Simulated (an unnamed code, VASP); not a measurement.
## AlN: VASP beside the unnamed code

```
Al N
1.0
     0.00000    1.95822    1.97800
     1.95822    0.00000    1.97800
     1.95822    1.95822    0.00000
Al N
1 1
Direct
  0.00000 0.00000 0.00000
  0.50000 0.50000 0.50000
```

Change from the starting cell: equal xx and yy strain of -1 %.

Alike in both runs: task single point; functional LDA; k mesh 12 × 12 × 12; occupations fermi-dirac, width 0.01 eV; no spin polarisation.

|  | VASP | unnamed code |
| --- | --- | --- |
| version | VASP 6.6.1 | unnamed code |
| potentials or method | VASP PAW LDA potentials, release 64 (Al, N), cutoff 600 eV | all-electron LAPW, scalar-relativistic |

The unnamed code gave:

- gap on the k mesh at the Fermi level (eV): 4.97
- pressure (GPa): 19.3
- traceless stress, the component that is largest in VASP (GPa): -2.88

**Question.** Estimate VASP's values.

**Answer.** gap on the k mesh at the Fermi level (eV): 4.95; pressure (GPa): 20.0; traceless stress, the component that is largest in VASP (GPa): -2.94.

LDA's correlation is that of Perdew and Zunger in VASP and of Perdew and Wang (1992) in the unnamed code. The unnamed code ran all-electron here, and VASP with PAW potentials.

Time and hardware:

|  | VASP | unnamed code |
| --- | --- | --- |
| wall time | not given | 15 s |
| run on | 1 core | 1 thread |
| processor | Intel Xeon 8259CL | Arm Neoverse V2 |
| launch command | `mpirun -np 1 vasp_std > vasp.out` | `dft run input.yaml --threads 1 --pin off --max-ram 3072MiB --backend cpu --events-out ev --progress --plain --runs-dir out` |

Each time is that of a single run on a shared host, so it is rough. A time includes anything else that the run computed. The unnamed code was a development build.
